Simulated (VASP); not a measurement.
Ta:

```
CELL_PARAMETERS angstrom
-1.66045 1.66045 1.66045
1.66045 -1.66045 1.66045
1.66045 1.66045 -1.66045
ATOMIC_POSITIONS crystal
Ta 0.00000 0.00000 0.00000
```

Base run:

```yaml
Program: VASP 6.6.1
Functional: LDA
Potentials_or_basis: VASP PAW LDA potentials, release 64 (Ta_pv)
Cutoff: 500 eV
k_mesh: 16 × 16 × 16
Occupations: fermi-dirac, width 0.08 eV
Spin: no spin polarisation
```

Its results: band gap on the k mesh zero (an odd number of electrons rules out a gap without spin polarisation); pressure -11.1 GPa.

Task: The run is repeated on the same cell with these changes: functional from LDA to r2SCAN; potentials or basis from VASP PAW LDA potentials, release 64 (Ta_pv) to VASP PAW PBE potentials, release 64 (Ta_pv); cutoff from 500 eV to 550 eV. What comes out?

Result: Band gap on the k mesh zero (an odd number of electrons rules out a gap without spin polarisation); pressure -1.9 GPa.

Caveats: spin-orbit coupling is left out, which moves the levels of the heavy elements; the cell stands under tension (at least some runs); the PAW data sets were made with another functional, which shifts forces and pressure a little (at least some runs).

Wall-clock times: LDA single point, 17 s; r2SCAN single point, 83 s. They ran on one MPI rank of Intel Xeon (Emerald Rapids). Launch command: `mpirun -np 1 vasp_std > vasp.out`. This isn't a like-for-like benchmark. The hosts were shared, so the times are rough.
